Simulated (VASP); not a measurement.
A run of VASP 6.6.1 is set up as follows.

Contents of POSCAR:

```
Na7Li9F16
1.0
    8.6010780000      0.0000000000      0.0000000000
    0.0000000000      8.6010780000      0.0000000000
    0.0000000000      0.0000000000      8.6010780000
F Li Na
32 18 14
Direct
    0.2080480000      0.0450490000      0.0208130000
    0.2246020000      0.0547060000      0.4877020000
    0.2108140000      0.5188900000      0.0168470000
    0.2609480000      0.4954290000      0.5718810000
    0.7508970000      0.0493970000      0.0091070000
    0.7265100000      0.0448010000      0.4988760000
    0.7414260000      0.4847780000      0.0153260000
    0.7613280000      0.5064880000      0.4882280000
    0.9724520000      0.2356940000      0.0364720000
    0.9787190000      0.2528560000      0.5078030000
    0.9613230000      0.7681070000      0.0135430000
    0.9848450000      0.7690790000      0.4892730000
    0.4801620000      0.2635130000      0.0267930000
    0.4783290000      0.2769350000      0.5038060000
    0.4378130000      0.7409010000      0.9967530000
    0.4580940000      0.7569370000      0.5218500000
    0.0039580000      0.9678290000      0.2906470000
    0.9746790000      0.9927310000      0.7066380000
    0.9700840000      0.5149950000      0.2652110000
    0.9651030000      0.5046290000      0.7994930000
    0.4552400000      0.0249940000      0.2244690000
    0.4678450000      0.9845630000      0.7416310000
    0.4811410000      0.5136610000      0.2552960000
    0.5134960000      0.5158650000      0.8136180000
    0.2334410000      0.2725630000      0.2736070000
    0.2074240000      0.2759420000      0.7834330000
    0.2341210000      0.7546640000      0.2605280000
    0.2143200000      0.7520320000      0.7871450000
    0.7331120000      0.2783040000      0.2406260000
    0.7343900000      0.2734770000      0.7238410000
    0.7010430000      0.7449200000      0.2078670000
    0.7463010000      0.7295410000      0.7534710000
    0.9508770000      0.0022140000      0.0166910000
    0.9845810000      0.0340970000      0.5118530000
    0.9919450000      0.4905670000      0.0412160000
    0.4438090000      0.5228260000      0.0337580000
    0.2049910000      0.2668790000      0.0364640000
    0.2736670000      0.2670370000      0.5333240000
    0.2312110000      0.7655390000      0.0275880000
    0.7142090000      0.2683300000      0.0374870000
    0.7518000000      0.2754280000      0.5079520000
    0.6976620000      0.7133390000      0.0005690000
    0.2325730000      0.0031620000      0.2525740000
    0.2173960000      0.5230300000      0.7848100000
    0.7213940000      0.4905900000      0.2373630000
    0.7296090000      0.4899030000      0.8051020000
    0.0068420000      0.7715150000      0.2868310000
    0.9741500000      0.7553900000      0.8183510000
    0.4823330000      0.2609650000      0.2487000000
    0.4513130000      0.7442830000      0.2539810000
    0.0061200000      0.5077100000      0.5213060000
    0.4889520000      0.0095360000      0.9881300000
    0.4695080000      0.0179230000      0.4942540000
    0.5065650000      0.5264130000      0.5066940000
    0.2094360000      0.7974330000      0.5308870000
    0.7337380000      0.7776540000      0.4903070000
    0.2114720000      0.0288880000      0.7400620000
    0.2118670000      0.5113650000      0.2427000000
    0.7196020000      0.0057970000      0.2323020000
    0.7345870000      0.9856330000      0.7406450000
    0.0062270000      0.2361310000      0.2720050000
    0.9533790000      0.2735890000      0.7622520000
    0.4761850000      0.2487320000      0.7583560000
    0.4582700000      0.7320930000      0.7600870000
```

INCAR.step1

```
SYSTEM = Na7Li9F16
PREC = Accurate
ENCUT = 650
EDIFF = 1E-5
ISMEAR = -1
SIGMA = 0.05
LREAL = Auto
LASPH = .TRUE.
NELM = 120
ALGO = Normal
ISIF = 2
LWAVE = .TRUE.
LCHARG = .FALSE.
GGA = PE
NBANDS = 226
GGA_COMPAT = .FALSE.
NCORE = 4
```

INCAR.step2

```
SYSTEM = Na7Li9F16
PREC = Accurate
ENCUT = 650
EDIFF = 1E-6
ISMEAR = -1
SIGMA = 0.05
LREAL = Auto
LASPH = .TRUE.
NELM = 120
ALGO = Normal
ISIF = 2
LWAVE = .FALSE.
LCHARG = .FALSE.
GGA = PE
LHFCALC = .TRUE.
HFSCREEN = 0.2079
PRECFOCK = Fast
ISTART = 1
NBANDS = 226
GGA_COMPAT = .FALSE.
NCORE = 4
```

KPOINTS

```
regular mesh
0
G
  1 1 1
  0 0 0
```

Potentials or basis: VASP PAW PBE potentials, release 64 (F, Li_sv, Na_pv).

Command:

```sh
$ cat potpaw_PBE.64/F/POTCAR potpaw_PBE.64/Li_sv/POTCAR potpaw_PBE.64/Na_pv/POTCAR > POTCAR
$ cp INCAR.step1 INCAR
$ mpirun -np 4 vasp_gam > vasp.out
$ cp INCAR.step2 INCAR
$ mpirun -np 4 vasp_gam > vasp.out
```

What does it give for the largest force?

2.232 eV/Å.

Predict the band gap on the k mesh.

8.58 eV.

Stress tensor (GPa, compression positive):
```
 4.48  0.04 -0.01
 0.04  3.30 -0.64
-0.01 -0.64  5.77
```

Caveat: the k points lie up to 0.73 Å⁻¹ apart; the PAW data sets were made with another functional, which shifts forces and pressure a little. A k mesh can miss the band edges.

Cost: the HSE06 single point behind this (64 atoms in its input) took 6.9 min of wall time on 4 MPI ranks of Intel Xeon Platinum 8259CL (Skylake/Cascade Lake). The host was shared with other jobs.
